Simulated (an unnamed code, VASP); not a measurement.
## Ga: VASP beside the unnamed code

```xyz
4
Lattice="3.8170 -2.3266 0.0000 3.8170 2.3266 0.0000 0.0000 0.0000 4.4883" Properties=species:S:1:pos:R:3 pbc="T T T"
Ga    5.0566   -1.5260    1.1221
Ga    5.0566    1.5260    3.3662
Ga    2.5773    1.5260    3.3662
Ga    2.5773   -1.5260    1.1221
```

Alike in both runs: task relaxation of cell and atoms; functional PBEsol; k mesh 10 × 10 × 10; occupations gaussian, width 0.1 eV; no spin polarisation.

```csv
,VASP,unnamed code
version,VASP 6.6.1,unnamed code
potentials or method,"VASP PAW PBE potentials, release 64 (Ga_d)","scalar-relativistic, plane waves, PAW"
plane-wave cutoff (eV),600,420
valence electrons in the cell,52,52
```

|  | VASP | unnamed code | unnamed code less VASP |
| --- | --- | --- | --- |
| gap on the k mesh at the Fermi level, each at its own relaxed structure (eV) | none | none | - |
| relaxed volume (Å³/atom) | 19.87 | 19.87 | -0.001 |
| relaxed length of the cell vector where the two differ most in proportion (Å) | 4.544 | 4.542 | -0.0022 |

VASP's potentials were made for PBE, not for PBEsol. A gap of «none» marks a metal or a gap that the smearing closes.
